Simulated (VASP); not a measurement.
The system is CdSiN2.

```
Cd N Si
1.0
     3.03399    0.00000    0.00000
     0.00000    3.03399    0.00000
     0.00000    0.00000    5.11023
Cd N Si
1 2 1
Cartesian
  0.0000 0.0000 0.0000
  0.0000 1.5170 1.6339
  1.5170 0.0000 3.4763
  1.5170 1.5170 2.5551
```

Base run:

* Program: VASP 6.6.1
* Functional: PBE
* Dispersion: D4
* Potentials or basis: VASP PAW PBE potentials, release 64 (Cd, N, Si)
* Cutoff: 600 eV
* k mesh: 6 × 6 × 4
* Occupations: gaussian, width 0.01 eV
* Spin: no spin polarisation

Its results: band gap on the k mesh 1.18 eV (least direct gap 1.22 eV); pressure 0.8 GPa.

Q: The run is repeated on the same cell with these changes: dispersion from D4 to none; further incar settings from ALGO = Normal; EDIFF = 1e-06; NBANDS = 21 to ALGO = Normal; EDIFF = 1e-06; NBANDS = 21; ISYM = 0. What comes out?

A: Band gap on the k mesh 1.18 eV (least direct gap 1.22 eV); pressure 5.1 GPa.

Caveats: the cell stands under pressure (at least some runs).

A k mesh can miss the band edges.

Wall time of the runs with 4 atoms in the input: PBE+D4 single point, 18 s; PBE single point, 69 s. They ran on one MPI rank of Intel Xeon 8481C. Launch command: `mpirun -np 1 vasp_std > vasp.out`. This isn't a like-for-like benchmark. The hosts were shared, so the times are rough.
